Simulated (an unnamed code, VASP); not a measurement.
K3Br in VASP and in the unnamed code

```
K Br
1.0
     5.92156    0.00000    0.00000
     0.00000    5.92156    0.00000
     0.00000    0.00000    5.92156
K Br
3 1
Direct
  0.00000 0.50000 0.50000
  0.50000 0.00000 0.50000
  0.50000 0.50000 0.00000
  0.00000 0.00000 0.00000
```

Alike in both runs: functional PBE; k mesh 8 × 8 × 8; occupations gaussian, width 0.1 eV; no spin polarisation.

The unnamed code relaxed the structure, and its values are those at the end. VASP's run is a single point on that final structure, the one shown.

|  | VASP | unnamed code |
| --- | --- | --- |
| version | VASP 6.6.1 | unnamed code |
| potentials or method | VASP PAW PBE potentials, release 64 (K_sv, Br) | scalar-relativistic, plane waves, PAW |
| plane-wave cutoff (eV) | 520 | 420 |
| valence electrons in the cell | 34 | 34 |

|  | VASP | unnamed code | unnamed code less VASP |
| --- | --- | --- | --- |
| gap on the k mesh at the Fermi level (eV) | none | none | - |
| pressure (GPa) | 0.0 | 0.0 | 0.00 |

A gap of «none» marks a metal or a gap that the smearing closes. With one functional, cell and mesh, what is left measures potentials, basis and numerics.

Run times:

|  | VASP | unnamed code |
| --- | --- | --- |
| wall time | not given | 43 s |
| run on | 1 core | 1 thread |
| processor | Intel Xeon 8259CL | AMD EPYC 7R43 (Zen 3) |
| launch command | `mpirun -np 1 vasp_std > vasp.out` | `dft run input.yaml --threads 1 --pin off --max-ram 2560MiB --backend cpu --events-out ev --progress --plain --runs-dir out` |

Each run was timed once on a shared host, so it is rough. The unnamed code's time covers its whole relaxation, of 4 steps. The unnamed code was a development build.
